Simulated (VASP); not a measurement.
Here is a VASP 6.6.1 calculation.

INCAR

```
SYSTEM = ZnGe4
PREC = Accurate
ENCUT = 500
EDIFF = 1E-6
ISMEAR = 0
SIGMA = 0.2
LREAL = .FALSE.
LASPH = .TRUE.
NELM = 120
ALGO = Normal
ISIF = 2
LWAVE = .FALSE.
LCHARG = .FALSE.
GGA = PE
NBANDS = 42
GGA_COMPAT = .FALSE.
```

Contents of KPOINTS:

```
Automatic mesh
0
G
  4 4 4
  0 0 0
```

File POSCAR:

```
ZnGe4
1.0
    4.8492275188      0.0000000000      0.0000000000
    0.0000000000      4.8492275188      0.0000000000
    0.0000000000      0.0000000000      4.8492275188
Zn Ge
1 4
Direct
    0.0000000000      0.0000000000      0.0000000000
    0.5000000000      0.0000000000      0.0000000000
    0.0000000000      0.5000000000      0.0000000000
    0.0000000000      0.0000000000      0.5000000000
    0.5000000000      0.5000000000      0.5000000000
```

Potentials or basis: VASP PAW PBE potentials, release 64 (Zn, Ge_d).

The run is started by

```console
$ cat potpaw_PBE.64/Zn/POTCAR potpaw_PBE.64/Ge_d/POTCAR > POTCAR
$ mpirun -np 1 vasp_std > vasp.out
```

Predict the pressure.

0.4 GPa.

Estimate the band gap on the k mesh.

zero (bands 34 and 35 overlap by 4.00 eV).

Cost: the PBE single point behind this (5 atoms in its input) took 32 s of wall time on one MPI rank of Intel Xeon (Emerald Rapids). The host was shared, so the time is rough.
